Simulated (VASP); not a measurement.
A run of VASP 6.6.1:

File INCAR:

```
SYSTEM = Sc3B2N
ALGO = Normal
EDIFF = 1E-6
ENCUT = 600
GGA = PE
GGA_COMPAT = .FALSE.
ISIF = 2
ISMEAR = 0
LASPH = .TRUE.
LCHARG = .FALSE.
LREAL = .FALSE.
LWAVE = .FALSE.
NBANDS = 31
NELM = 120
PREC = Accurate
SIGMA = 0.15
```

File KPOINTS:

```
k-points
0
G
  4 4 4
  0 0 0
```

The input POSCAR:

```
Sc3B2N
1.0
   -3.0506969383      2.5551061941      2.9635549802
    3.0506969383     -2.5551061941      2.9635549802
    3.0506969383      2.5551061941     -2.9635549802
Sc B N
3 2 1
Direct
    0.6987908385      0.4421267162      0.7433358777
    0.6987908385      0.9554549607      0.2566641223
    0.1763523680      0.6763523680      0.5000000000
    0.5486107060      0.3912254702      0.1573852359
    0.2338402343      0.3912254702      0.8426147641
   -0.1063849552     -0.1063849552      0.0000000000
```

Potentials or basis: VASP PAW PBE potentials, release 64 (Sc_sv, B, N).

The run is started by

```bash
$ cat potpaw_PBE.64/Sc_sv/POTCAR potpaw_PBE.64/B/POTCAR potpaw_PBE.64/N/POTCAR > POTCAR
$ mpirun -np 1 vasp_std > vasp.out
```

Hardware: 1 thread of Intel Xeon 8481C, with other jobs on the host.

**Question.** How long does it take, and how much memory?

**Answer.** Run time: 49 s on 1 thread of Intel Xeon 8481C (shared host), peak memory 0.27 GiB. Counts: scf iterations 15, k points 18.
